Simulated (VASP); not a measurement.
A run of VASP 6.6.1 is set up as follows.

Contents of INCAR:

```
ALGO     = Normal         # electronic algorithm
EDIFF    = 1E-7           # SCF threshold, eV
ENCUT    = 520            # plane-wave cutoff, eV
GGA      = PE             # functional
ISIF     = 2              # what is computed and relaxed
ISMEAR   = 0              # smearing method
LASPH    = True           # aspherical terms in the spheres
LCHARG   = True           # write CHGCAR
LELF     = True           # ELF
LREAL    = False          # projectors in reciprocal space
LVHAR    = True         
LWAVE    = False          # write WAVECAR
NBANDS   = 21             # bands
NELM     = 100            # most SCF steps
PREC     = Accurate       # precision mode
SIGMA    = 0.01           # smearing width, eV
```

KPOINTS

```
k-points
0
Gamma
  8 8 4
```

POSCAR

```
CdSiN2
1.0
    3.0629606225      0.0000000000      0.0000000000
    0.0000000000      3.0629606225      0.0000000000
    0.0000000000      0.0000000000      5.1381725337
Cd N Si
1 2 1
Direct
    0.0000000000      0.0000000000      0.0000000000
    0.0000000000      0.5000000000      0.3198118653
    0.5000000000      0.0000000000      0.6801881347
    0.5000000000      0.5000000000      0.5000000000
```

Potentials or basis: VASP PAW PBE potentials, release 64 (Cd, N, Si).

Command:

```bash
$ cat potpaw_PBE.64/Cd/POTCAR potpaw_PBE.64/N/POTCAR potpaw_PBE.64/Si/POTCAR > POTCAR
$ mpirun -np 1 vasp_std > vasp.out
```

Q: Estimate the pressure.

A: 0.7 GPa.

Q: What does it give for the band gap on the k mesh?

A: 1.05 eV (least direct gap 1.09 eV).

Stress tensor (GPa, compression positive):
```
0.50 0.00 0.00
0.00 0.50 0.00
0.00 0.00 1.02
```

A k mesh can miss the band edges.

Time and hardware: the PBE single point behind this (4 atoms in its input) took 16 s (wall time) on one MPI rank of Intel Xeon 8481C. The host was shared, so the time is rough.
